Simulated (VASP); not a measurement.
# Al3HRu4 in VASP: notebook

The runs below take Al3HRu4 through single point, with PBEsol.

Everything below comes from runs of VASP 6.6.1. Logs are shortened: lines on timing, memory, paths and dates and some standing lists are left out, and cuts for length are marked.

## Step 1: The cell of the first run

The cell holds a slab with vacuum, 8 atoms: a = 2.976 Å, b = 2.976 Å, c = 27.929 Å, α = 90.00°, β = 90.00°, γ = 90.00°.

## Step 2: Single point, PBEsol

INCAR

```
  PREC = Accurate
  ENCUT = 520
  EDIFF = 1E-6
  ISMEAR = 0
  SIGMA = 0.1
  LREAL = False
  LASPH = True
  NELM = 80
  ALGO = Fast
  ISIF = 2
  LWAVE = False
  LCHARG = False
  LDIPOL = True
  IDIPOL = 3
  DIPOL = 0.5 0.5 0.485
  GGA = PS
  NBANDS = 43
```

KPOINTS

```
Automatic mesh
0
Gamma
  10 10 1
```

POSCAR

```
Al3HRu4
1.0
    2.9764078218      0.0000000000      0.0000000000
    0.0000000000      2.9764078218      0.0000000000
    0.0000000000      0.0000000000     27.9292234653
Ru Al H
4 3 1
Direct
    0.5000000000      0.5000000000      0.3043407207
    0.5000000000      0.5000000000      0.4109103798
    0.5000000000      0.5000000000      0.5158706115
    0.5000000000      0.5000000000      0.6222113934
    0.0000000000      0.0000000000      0.3576255503
    0.0000000000      0.0000000000      0.4634656123
    0.0000000000      0.0000000000      0.5675651263
    0.0000000000      0.0000000000      0.6372210578
```

Potentials or basis: VASP PAW PBE potentials, release 64 (Ru_pv, Al, H).

Command:

```
cat potpaw_PBE.64/Ru_pv/POTCAR potpaw_PBE.64/Al/POTCAR potpaw_PBE.64/H/POTCAR > POTCAR
mpirun -np 1 vasp_std > vasp.out
```

OUTCAR:

```text
PREC = Accurate
   ENCUT = 520
   EDIFF = 1E-6
   ISMEAR = 0
   LREAL = False
   LASPH = True
   NELM = 80
   ISIF = 2
   GGA = PS

 ion  position               nearest neighbor table
   1  0.500  0.500  0.304-   5 2.58   5 2.58   5 2.58   5 2.58   2 2.98
   2  0.500  0.500  0.411-   6 2.57   6 2.57   6 2.57   6 2.57   5 2.58   5 2.58   5 2.58   5 2.58
                             3 2.93   1 2.98
   3  0.500  0.500  0.516-   7 2.55   7 2.55   7 2.55   7 2.55   6 2.56   6 2.56   6 2.56   6 2.56
                             2 2.93   4 2.97
   4  0.500  0.500  0.622-   7 2.60   7 2.60   7 2.60   7 2.60   3 2.97
   5  0.000  0.000  0.358-   2 2.58   2 2.58   2 2.58   2 2.58   1 2.58   1 2.58   1 2.58   1 2.58
                             6 2.96
   6  0.000  0.000  0.463-   3 2.56   3 2.56   3 2.56   3 2.56   2 2.57   2 2.57   2 2.57   2 2.57
                             7 2.91   5 2.96
   7  0.000  0.000  0.568-   8 1.95   3 2.55   3 2.55   3 2.55   3 2.55   4 2.60   4 2.60   4 2.60
                             4 2.60   6 2.91
   8  0.000  0.000  0.637-   7 1.95

  LATTYP: Found a simple tetragonal cell.
 ALAT       =     2.9764078218
 C/A-ratio  =     9.3835338225

  Lattice vectors:

 A1 = (   2.9764078218,   0.0000000000,   0.0000000000)
 A2 = (   0.0000000000,   2.9764078218,   0.0000000000)
 A3 = (   0.0000000000,   0.0000000000,  27.9292234653)

Analysis of symmetry for initial positions (statically):
=====================================================================
 Subroutine PRICEL returns:
 Original cell was already a primitive cell.

 Routine SETGRP: Setting up the symmetry group for a
 simple tetragonal supercell.

 Subroutine GETGRP returns: Found  8 space group operations
 (whereof  8 operations were pure point group operations)
 out of a pool of 16 trial point group operations.

The static configuration has the point symmetry C_4v.

Analysis of symmetry for dynamics (positions and initial velocities):
=====================================================================
 Subroutine PRICEL returns:
 Original cell was already a primitive cell.

 Routine SETGRP: Setting up the symmetry group for a
 simple tetragonal supercell.

 Subroutine GETGRP returns: Found  8 space group operations
 (whereof  8 operations were pure point group operations)
 out of a pool of 16 trial point group operations.

The dynamic configuration has the point symmetry C_4v.

 Subroutine INISYM returns: Found  8 space group operations
 (whereof  8 operations are pure point group operations),
 and found     1 'primitive' translations

----------------------------------------------------------------------------------------

                                     Primitive cell

  volume of cell :     247.4251

  direct lattice vectors                    reciprocal lattice vectors
     2.976407822  0.000000000  0.000000000     0.335975464  0.000000000  0.000000000
     0.000000000  2.976407822  0.000000000     0.000000000  0.335975464  0.000000000
     0.000000000  0.000000000 27.929223465     0.000000000  0.000000000  0.035804791

  length of vectors
     2.976407822  2.976407822 27.929223465     0.335975464  0.335975464  0.035804791

  position of ions in fractional coordinates (direct lattice)
     0.500000000  0.500000000  0.304340721
     0.500000000  0.500000000  0.410910380
     0.500000000  0.500000000  0.515870611
     0.500000000  0.500000000  0.622211393
     0.000000000  0.000000000  0.357625550
     0.000000000  0.000000000  0.463465612
     0.000000000  0.000000000  0.567565126
     0.000000000  0.000000000  0.637221058

  ion indices of the primitive-cell ions
   primitive index   ion index
                 1           1
                 2           2
                 3           3
                 4           4
                 5           5
                 6           6
                 7           7
                 8           8

----------------------------------------------------------------------------------------

 KPOINTS: Automatic mesh

Automatic generation of k-mesh.
 Grid dimensions read from file:
 generate k-points for:   10   10    1

 Generating k-lattice:

  Cartesian coordinates                     Fractional coordinates (reciprocal lattice)
     0.033597546  0.000000000  0.000000000     0.100000000  0.000000000  0.000000000
     0.000000000  0.033597546  0.000000000     0.000000000  0.100000000  0.000000000
     0.000000000  0.000000000  0.035804791     0.000000000  0.000000000  1.000000000

  Length of vectors
     0.033597546  0.033597546  0.035804791

  Shift w.r.t. Gamma in fractional coordinates (k-lattice)
     0.000000000  0.000000000  0.000000000

 Subroutine IBZKPT returns following result:
 ===========================================

 Found     21 irreducible k-points:

 Following reciprocal coordinates:
            Coordinates               Weight
  0.000000  0.000000  0.000000      1.000000
  0.100000  0.000000  0.000000      4.000000
  0.200000  0.000000  0.000000      4.000000
  0.300000  0.000000  0.000000      4.000000
  0.400000  0.000000  0.000000      4.000000
  0.500000  0.000000  0.000000      2.000000
[... 13 lines left out ...]
  0.500000  0.400000  0.000000      4.000000
  0.500000  0.500000  0.000000      1.000000
   k-points           NKPTS =     21   k-points in BZ     NKDIM =     21   number of bands    NBANDS=     43
   number of dos      NEDOS =    301   number of ions     NIONS =      8
   total plane-waves  NPLWV = 120960
   dimension x,y,z NGX =    24 NGY =   24 NGZ =  210
   dimension x,y,z NGXF=    48 NGYF=   48 NGZF=  420
   ions per type =               4   3   1
   NGX,Y,Z   is equivalent  to a cutoff of  13.41, 13.41, 12.50 a.u.
   NGXF,Y,Z  is equivalent  to a cutoff of  26.81, 26.81, 25.00 a.u.
 SYSTEM =  unknown system
   PREC   = accura    normal or accurate (medium, high low for compatibility)
   ISTART =      0    job   : 0-new  1-cont  2-samecut
   ICHARG =      2    charge: 1-file 2-atom 10-const
   ISPIN  =      1    spin polarized calculation?
   LNONCOLLINEAR =      F non collinear calculations
   LSORBIT =      F    spin-orbit coupling
   LASPH  =      T    aspherical Exc in radial PAW
   ENCUT  =  520.0 eV  38.22 Ry    6.18 a.u.   5.53  5.53 51.93*2*pi/ulx,y,z
   NELM   =     80;   NELMIN=  2; NELMDL= -5     # of ELM steps
   EDIFF  = 0.1E-05   stopping-criterion for ELM
   LREAL  =      F    real-space projection
   EDIFFG = 0.1E-04   stopping-criterion for IOM
   NSW    =      0    number of steps for IOM
   IBRION =     -1    ionic relax: 0-MD 1-quasi-New 2-CG
   NFREE  =      0    steps in history (QN), initial steepest desc. (CG)
   ISIF   =      2    stress and relaxation
   ISYM   =      2    0-nonsym 1-usesym 2-fastsym
   POTIM  = 0.5000    time-step for ionic-motion
   TEBEG  =    0.0;   TEEND  =   0.0 temperature during run
   PSTRESS=    0.0 pullay stress
   NELECT =      66.0000    total number of electrons
   NUPDOWN=      -1.0000    fix difference up-down
   EMIN   =  10.00;   EMAX   =-10.00  energy-range for DOS
   EFERMI =   0.00;   METHOD = LEGACY
   ISMEAR =     0;   SIGMA  =   0.10  broadening in eV -4-tet -1-fermi 0-gaus
   EFERMI_NEDOS =   21; number of points for ismear=-14 and -15
   IALGO  =     68    algorithm
   IMIX   =      4    mixing-type and parameters
     AMIX     =   0.40;   BMIX     =  1.00
     AMIX_MAG =   1.60;   BMIX_MAG =  1.00
  volume/ion in A,a.u.               =      30.93       208.71
  Fermi-wavevector in a.u.,A,eV,Ry     =   1.053841  1.991470 15.110356  1.110580
  Thomas-Fermi vector in A             =   2.188978
   LORBIT       =      0    0 simple, 1 ext, 2 COOP (PROOUT), +10 PAW based schemes
   GGA     = PS    functional components
   LHFCALC =     F    Hartree Fock is set to
   AEXX    =    0.0000 exact exchange contribution
   IVDW    =     0    specifies the selected vdW correction
   LEPSILON=     F    determine dielectric tensor
   LRPA    =     F    only Hartree local field effects (RPA)
 non-spin polarized calculation
 RMM-DIIS sequential band-by-band and
 Gauss-broadening in eV      SIGMA  =   0.10
  energy-cutoff  :      520.00
  volume of cell :      247.43
 maximum number of plane-waves:      6727
 NGX is ok and might be reduce to    24

 dipolmoment           0.000000      0.000000     -0.000897 electrons x Angstroem

 number of electron      65.9999985 magnetization

 dipolmoment           0.000000      0.000000      0.012382 electrons x Angstroem

 Free energy of the ion-electron system (eV)
  ---------------------------------------------------
  ext. energy  EPLUGINS =         0.00000000
  ---------------------------------------------------
  free energy    TOTEN  =       -56.30905949 eV

  energy without entropy =      -56.27317868  energy(sigma->0) =      -56.29111909

 E-fermi :   1.3797     XC(G=0):  -5.7160

 val. band max:        1.3536671729   @ k =   0.5000   0.0000   0.0000
 cond. band min:       1.3838181542   @ k =   0.5000   0.2000   0.0000
 fundamental gap:      0.0301509813
 Fermi energy:         1.3797161938

 k-point     1 :       0.0000    0.0000    0.0000
  band No.  band energies     occupation
      1     -40.6698      2.00000
      2     -40.5785      2.00000
      3     -40.4879      2.00000
      4     -40.4583      2.00000
      5     -40.4583      2.00000
      6     -40.4312      2.00000
[... 35 lines left out ...]
     42       8.0149      0.00000
     43       9.2318      0.00000

 k-point     2 :       0.1000    0.0000    0.0000
  band No.  band energies     occupation
      1     -40.6672      2.00000
      2     -40.5763      2.00000
      3     -40.4860      2.00000
      4     -40.4791      2.00000
      5     -40.4565      2.00000
      6     -40.4525      2.00000
[... 866 lines left out ...]
 k-point    21 :       0.5000    0.5000    0.0000
  band No.  band energies     occupation
      1     -40.6452      2.00000
      2     -40.6452      2.00000
      3     -40.6240      2.00000
      4     -40.6240      2.00000
      5     -40.6188      2.00000
      6     -40.5893      2.00000
[... 35 lines left out ...]
     42       5.8107      0.00000
     43       6.0568      0.00000

------------------------ aborting loop because EDIFF is reached ----------------------------------------

 vacuum level on the upper side and lower side of the slab       (xc-potential included)         0.004        -0.207

  FORCE on cell =-STRESS in cart. coord.  units (eV):
  Direction    XX          YY          ZZ          XY          YZ          ZX
  --------------------------------------------------------------------------------------
  -------------------------------------------------------------------------------------
  Total       -6.4450000     -6.4450000     -1.4880141      0.0000000      0.0000000      0.0000000
  in kB      -41.7339766    -41.7339766     -9.6354918      0.0000000      0.0000000      0.0000000
  external PRESSURE =     -31.0344816 kB  Pullay stress =       0.0000000 kB

 VOLUME and BASIS-vectors are now :
 -----------------------------------------------------------------------------
  energy-cutoff  :      520.00
  volume of cell :      247.43
      direct lattice vectors                 reciprocal lattice vectors
     2.976407822  0.000000000  0.000000000     0.335975464  0.000000000  0.000000000
     0.000000000  2.976407822  0.000000000     0.000000000  0.335975464  0.000000000
     0.000000000  0.000000000 27.929223465     0.000000000  0.000000000  0.035804791

 POSITION                                       TOTAL-FORCE (eV/Angst)
 -----------------------------------------------------------------------------------
      1.48820      1.48820      8.50000        -0.000000     -0.000000      0.690081
      1.48820      1.48820     11.47641        -0.000000     -0.000000     -0.299490
      1.48820      1.48820     14.40787        -0.000000     -0.000000      0.013214
      1.48820      1.48820     17.37788        -0.000000     -0.000000      0.001929
      0.00000      0.00000      9.98820         0.000000      0.000000     -0.404599
      0.00000      0.00000     12.94423        -0.000000      0.000000      0.002262
      0.00000      0.00000     15.85165        -0.000000      0.000000      0.001462
      0.00000      0.00000     17.79709        -0.000000      0.000000     -0.004858
 -----------------------------------------------------------------------------------
    total drift:                                0.000000     -0.000000      0.000992

  FREE ENERGIE OF THE ION-ELECTRON SYSTEM (eV)
  ---------------------------------------------------
  free  energy   TOTEN  =       -56.3090594939 eV

  energy  without entropy=      -56.2731786848  energy(sigma->0) =      -56.29111909

 vacuum level on the upper side and lower side of the slab         6.051         5.857
```

It took 15 min on 1 thread of Oxide Virtual Turin-like, shared host; peak memory 0.42 GiB.

Results:

```yaml
Free_energy: -56.3091 eV
Largest_force: 0.690 eV/Å
Band_gap_on_the_k_mesh: zero (bands 33 and 34 overlap by 2.08 eV)
```

Forces on the atoms (eV/Å):
```
Ru   0.000  0.000  0.690
Ru   0.000  0.000 -0.299
Ru   0.000  0.000  0.013
Ru   0.000  0.000  0.002
Al   0.000  0.000 -0.405
Al   0.000  0.000  0.002
Al   0.000  0.000  0.001
H    0.000  0.000 -0.005
```

Caveat: the PAW data sets were made with another functional, which shifts forces and pressure a little.

## Step 3: Single point, PBEsol

INCAR

```
SYSTEM = Al3HRu4
PREC = Accurate ; ENCUT = 520
EDIFF = 1E-6 ; ISMEAR = 0
SIGMA = 0.1 ; LREAL = .FALSE.
LASPH = .TRUE. ; NELM = 60
ALGO = Fast ; ISIF = 2
LWAVE = .FALSE. ; LCHARG = .FALSE.
LDIPOL = .TRUE. ; IDIPOL = 3
DIPOL = 0.5 0.5 0.485 ; GGA = PS
NBANDS = 43
```

KPOINTS

```
regular mesh
0
G
  10 10 1
  0 0 0
```

POSCAR

```
Al3HRu4
1.0
    2.9764078218      0.0000000000      0.0000000000
    0.0000000000      2.9764078218      0.0000000000
    0.0000000000      0.0000000000     27.9292234653
Ru Al H
4 3 1
Direct
    0.5000000000      0.5000000000      0.3043407207
    0.5000000000      0.5000000000      0.4109103798
    0.5000000000      0.5000000000      0.5158760144
    0.5000000000      0.5000000000      0.6222038453
    0.0000000000      0.0000000000      0.3576255503
    0.0000000000      0.0000000000      0.4634611059
    0.0000000000      0.0000000000      0.5675559482
    0.0000000000      0.0000000000      0.6372166929
```

Potentials or basis: VASP PAW PBE potentials, release 64 (Ru_pv, Al, H).

Command:

```
cat potpaw_PBE.64/Ru_pv/POTCAR potpaw_PBE.64/Al/POTCAR potpaw_PBE.64/H/POTCAR > POTCAR
mpirun -np 1 vasp_std > vasp.out
```

It took 13 min on 1 thread of Oxide Virtual Turin-like, shared host; peak memory 0.43 GiB.

Results (log left out):

| Property | Result |
| --- | --- |
| Free energy | -56.3091 eV |
| Largest force | 0.690 eV/Å |
| Band gap on the k mesh | zero (bands 33 and 34 overlap by 2.08 eV) |

Forces on the atoms (eV/Å):
```
Ru   0.000  0.000  0.690
Ru   0.000  0.000 -0.300
Ru   0.000  0.000  0.009
Ru   0.000  0.000  0.003
Al   0.000  0.000 -0.405
Al   0.000  0.000  0.004
Al   0.000  0.000  0.004
H    0.000  0.000 -0.005
```

Levels at points of the mesh, in eV from the Fermi level:
| k point | band 31 | band 32 | band 33 | band 34 | band 35 | band 36 |
| --- | --- | --- | --- | --- | --- | --- |
| (0.00, 0.00, 0.00) | -0.06 | 0.13 | 0.15 | 0.15 | 0.26 | 0.38 |
| (0.50, 0.00, 0.00) | -0.75 | -0.54 | -0.03 | 0.09 | 0.39 | 0.93 |
| (0.50, 0.50, 0.00) | 1.49 | 1.53 | 1.57 | 1.76 | 1.95 | 1.95 |

Caveat: the PAW data sets were made with another functional, which shifts forces and pressure a little.

The gap in the log of VASP goes by the Fermi energy; the results here count the filled bands.